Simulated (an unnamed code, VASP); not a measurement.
**Two plane-wave programs on Be16H**

```
Be H
1.0
    -2.29000   -3.96640    0.00000
     3.43500   -1.98320    0.00000
     0.00000    0.00000    7.17686
Be H
16 1
Cartesian
  -0.0130 -3.9601 -0.0175
  0.0316 -2.6257 1.7682
  0.0313 -3.9857 3.6066
  0.0069 -2.6422 5.3746
  -1.1462 -1.9767 0.0027
  2.2838 -2.6410 1.7915
  -1.1457 -1.9458 3.6090
  2.2838 -2.6414 5.4015
  1.1503 -1.9871 -0.0240
  1.1431 -0.7010 1.7680
  1.1520 -1.9874 3.5876
  1.1453 -0.6691 5.3746
  -0.0065 -0.0040 0.0025
  1.1151 -4.6115 1.7692
  -0.0345 -0.0210 3.6090
  1.1586 -4.6366 5.3945
  -1.1360 -3.3066 2.6887
```

Alike in both runs: functional PBE; k mesh 5 × 6 × 4; occupations gaussian, width 0.05 eV; no spin polarisation.

The unnamed code relaxed the structure, and its values are those at the end. VASP's run is a single point on that final structure, the one shown.

```csv
,VASP,unnamed code
version,VASP 6.6.1,unnamed code
potentials or method,"VASP PAW PBE potentials, release 64 (Be, H)","scalar-relativistic, plane waves, PAW"
plane-wave cutoff (eV),520,420
valence electrons in the cell,33,33
```

```tsv
	VASP	unnamed code	unnamed code less VASP
rms of the force components (eV/Å)	0.005	0.005	-0.0001
```

How long it took:

|  | unnamed code | VASP |
| --- | --- | --- |
| wall time | 10 s | not given |
| run on | 2 threads | 1 core |
| processor | AMD EPYC 9R45 (Zen 5) | virtual AMD Turin |
| launch command | `dft run input.yaml --threads 2 --pin off --max-ram 5120MiB --backend cpu --events-out ev --progress --plain --runs-dir out` | `mpirun -np 1 vasp_std > vasp.out` |

Each time is that of a single run on a host shared with other jobs, which can slow it. The unnamed code's time covers its whole relaxation, of 4 steps. The unnamed code was a development build.
